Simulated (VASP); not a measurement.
# FeSi2 (P4/mmm) in VASP: notebook, part 2 of 2

VASP 6.6.1. The steps go on from the part before.

## (4) Relaxation of shape and atoms at fixed volume, LDA (12.20 Å³/atom)

This run uses another cell than the first one, of 12.20 Å³/atom.

File INCAR:

```
SYSTEM = FeSi2
PREC = Accurate ; ENCUT = 600
EDIFF = 1E-7 ; ISMEAR = -1
SIGMA = 0.15 ; LREAL = .False.
LASPH = .True. ; NELM = 80
ALGO = Normal ; ISIF = 4
LWAVE = .False. ; LCHARG = .False.
IBRION = 2 ; NSW = 80
EDIFFG = -0.001
```

File KPOINTS:

```
regular mesh
0
Gamma
  16 16 8
  0 0 0
```

File POSCAR:

```
FeSi2
1.0
    2.6796891862      0.0000000000      0.0000000000
    0.0000000000      2.6796891862      0.0000000000
    0.0000000000      0.0000000000      5.0989848477
Fe Si
1 2
Direct
    0.0000000000      0.0000000000      0.0000000000
    0.5000000000      0.5000000000      0.2710623481
    0.5000000000      0.5000000000      0.7289376519
```

Potentials or basis: VASP PAW LDA potentials, release 64 (Fe, Si).

Launch:

```sh
cat potpaw_LDA.64/Fe/POTCAR potpaw_LDA.64/Si/POTCAR > POTCAR
mpirun -np 1 vasp_std > vasp.out
```

OUTCAR:

```text
SYSTEM = FeSi2
   PREC = Accurate
   ENCUT = 600
   EDIFF = 1E-7
   ISMEAR = -1
   LREAL = .False.
   LASPH = .True.
   NELM = 80
   ISIF = 4
   IBRION = 2
   NSW = 80
   EDIFFG = -0.001

 ion  position               nearest neighbor table
   1  0.000  0.000  0.000-   2 2.35   3 2.35   2 2.35   3 2.35   2 2.35   3 2.35   2 2.35   3 2.35

   2  0.500  0.500  0.271-   3 2.33   1 2.35   1 2.35   1 2.35   1 2.35   3 2.76
   3  0.500  0.500  0.729-   2 2.33   1 2.35   1 2.35   1 2.35   1 2.35   2 2.76

  LATTYP: Found a simple tetragonal cell.
 ALAT       =     2.6796891862
 C/A-ratio  =     1.9028269674

  Lattice vectors:

 A1 = (   2.6796891862,   0.0000000000,   0.0000000000)
 A2 = (   0.0000000000,   2.6796891862,   0.0000000000)
 A3 = (   0.0000000000,   0.0000000000,   5.0989848477)

Analysis of symmetry for initial positions (statically):
=====================================================================
 Subroutine PRICEL returns:
 Original cell was already a primitive cell.

 Routine SETGRP: Setting up the symmetry group for a
 simple tetragonal supercell.

 Subroutine GETGRP returns: Found 16 space group operations
 (whereof 16 operations were pure point group operations)
 out of a pool of 16 trial point group operations.

The static configuration has the point symmetry D_4h.

Analysis of symmetry for dynamics (positions and initial velocities):
[... 313 lines left out ...]
  ---------------------------------------------------
  ext. energy  EPLUGINS =         0.00000000
  ---------------------------------------------------
  free energy    TOTEN  =       -22.89441175 eV

  energy without entropy =      -22.80926263  energy(sigma->0) =      -22.85183719

 E-fermi :   9.9880     XC(G=0): -12.1633

 val. band max:        9.9802596219   @ k =   0.3750   0.2500   0.0000
 cond. band min:       9.9902641739   @ k =   0.5000   0.3750   0.1250
 fundamental gap:      0.0100045520
 Fermi energy:         9.9880283369

 k-point     1 :       0.0000    0.0000    0.0000
  band No.  band energies     occupation
      1      -3.9056      2.00000
      2       0.9383      2.00000
      3       2.0900      2.00000
      4       6.4061      2.00000
      5       8.4173      1.99994
      6       8.5168      1.99989
      7       8.5168      1.99989
      8       9.4068      1.95933
      9      14.5619      0.00000
     10      14.5619      0.00000
     11      16.7228      0.00000
     12      17.2555      0.00000
[... 331 lines left out ...]
 k-point    24 :       0.5000    0.1250    0.0000
  band No.  band energies     occupation
      1       0.3214      2.00000
      2       2.3971      2.00000
      3       3.3042      2.00000
      4       5.5245      2.00000
      5       6.1504      2.00000
      6       7.1299      2.00000
      7       8.0776      1.99999
      8       9.2773      1.98264
      9      10.1504      0.50607
     10      11.5641      0.00005
     11      12.4825      0.00000
     12      15.3540      0.00000

 [... further k-points ...]

------------------------ aborting loop because EDIFF is reached ----------------------------------------

  FORCE on cell =-STRESS in cart. coord.  units (eV):
  Direction    XX          YY          ZZ          XY          YZ          ZX
  --------------------------------------------------------------------------------------
  -------------------------------------------------------------------------------------
  Total       -0.7654131     -0.7654131     -0.7649456      0.0000000      0.0000000      0.0000000
  in kB      -33.4929910    -33.4929910    -33.4725302      0.0000000      0.0000000      0.0000000
  external PRESSURE =     -33.4861707 kB  Pullay stress =       0.0000000 kB
[... 18 lines left out ...]
  FREE ENERGIE OF THE ION-ELECTRON SYSTEM (eV)
  ---------------------------------------------------
  free  energy   TOTEN  =       -22.8944117496 eV

  energy  without entropy=      -22.8092626261  energy(sigma->0) =      -22.85183719

 reached required accuracy - stopping structural energy minimisation
```

Run time: 2.9 min. Hardware: 1 thread of Intel Xeon Platinum 8488C (Sapphire Rapids), shared host; peak memory 0.25 GiB.

Results:

| Item | Value |
| --- | --- |
| Free energy | -22.8944 eV |
| Energy gained by relaxing | 0.1 meV/atom |
| Ionic steps | 5 |
| Pressure after relaxing | -3.3 GPa |
| Band gap on the k mesh | zero (bands 8 and 9 overlap by 0.30 eV) |

Step by step:
```tsv
step	energy change (eV)	largest force (eV/Å)	pressure (GPa)	volume (Å³)
1	0.0000	0.0617	-3.52	36.61
2	-0.0003	0.0145	-3.33	36.61
3	-0.0003	0.0071	-3.35	36.61
4	-0.0003	0.0039	-3.34	36.61
5	-0.0003	0.0000	-3.35	36.61
```

Final structure:
```
Fe Si
1.0
     2.68203    0.00000    0.00000
     0.00000    2.68203    0.00000
     0.00000    0.00000    5.09008
Fe Si
1 2
Direct
  0.00000 0.00000 0.00000
  0.50000 0.50000 0.27057
  0.50000 0.50000 0.72943
```

Levels at points of the mesh, in eV from the Fermi level:
```tsv
k point	band 4	band 5	band 6	band 7	band 8	band 9	band 10	band 11	band 12
(0.00, 0.00, 0.00)	-3.58	-1.57	-1.47	-1.47	-0.58	4.57	4.57	6.73	7.27
(0.50, 0.00, 0.00)	-4.38	-3.67	-3.14	-2.05	-1.05	0.18	1.57	2.42	8.04
(0.50, 0.50, 0.00)	-4.37	-4.37	-3.21	-2.18	0.19	0.52	2.69	3.11	3.11
(0.00, 0.00, 0.50)	-3.56	-2.19	-1.52	-1.52	-0.58	2.65	5.72	5.72	6.48
(0.50, 0.00, 0.50)	-6.14	-3.09	-2.39	-2.04	-1.06	0.64	2.48	5.01	5.12
(0.50, 0.50, 0.50)	-4.50	-3.22	-3.22	-1.72	0.19	0.50	0.50	1.30	2.93
```

Caveat: the run has no spin polarisation. Spin polarisation is off, so any magnetic state and its effect on volume and gap are missing.

## (5) Summary

```csv
task,cell,gap on the mesh (eV),pressure (GPa)
relaxation of shape and atoms at fixed volume,"relaxed from a = 2.644, b = 2.644, c = 5.031 Å, 3 atoms",none,4.8
relaxation of cell and atoms,"relaxed from a = 2.659, b = 2.659, c = 5.067 Å, 3 atoms",none,0.0
relaxation of shape and atoms at fixed volume,"relaxed from a = 2.680, b = 2.680, c = 5.099 Å, 3 atoms",none,-3.3
```

Alike in all rows: level LDA; potentials or basis VASP PAW LDA potentials, release 64 (Fe, Si); no spin polarisation; k mesh 16 × 16 × 8; cutoff (eV) 600; smearing fermi-dirac 0.15 eV.

Caveats: the run has no spin polarisation.

Total energies depend on the potentials used, so only differences within one code and one set of settings carry meaning.
